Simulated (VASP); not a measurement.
SiO2, 9 atoms in the cell. It takes space group P3_112 (No. 151, trigonal). The conventional cell has a = 5.187 Å, b = 5.187 Å, c = 5.680 Å, α = 90.00°, β = 90.00°, γ = 120.00°. Within 2.1 Å of Si (site symmetry 2) lie 4 O at 1.61 to 1.64 Å. O (site symmetry 2) has 2 Si at 1.64 Å within 2.2 Å. O (site symmetry 2) has 2 Si at 1.61 Å within 2.1 Å. The cell was built from a structure type or drawn by symmetry, and may not be a known phase.

* Program: VASP 6.6.1
* Task: relaxation of cell and atoms
* Functional: PBE
* Potentials or basis: VASP PAW PBE potentials, release 64 (Si, O)
* Cutoff: 600 eV
* k mesh: 6 × 6 × 4
* Occupations: gaussian, width 0.1 eV
* Spin: no spin polarisation
* Dipole correction: no
* Further INCAR settings: ALGO = Normal; EDIFF = 1e-07; IBRION = 2; EDIFFG = -0.04; NSW = 90; ISIF = 3

Potentials or basis: VASP PAW PBE potentials, release 64 (Si, O).

Launch:

```console
$ cat potpaw_PBE.64/Si/POTCAR potpaw_PBE.64/O/POTCAR > POTCAR
$ mpirun -np 1 vasp_std > vasp.out
```

Hardware: 1 thread of Intel Xeon 8259CL (shared host).

**Question.** How long does it take, and how much memory?

**Answer.** Wall time 29 min on 1 thread of Intel Xeon 8259CL, on a shared host, peak memory 0.33 GiB. Counts: scf iterations 151, k points 24, ion steps 16.
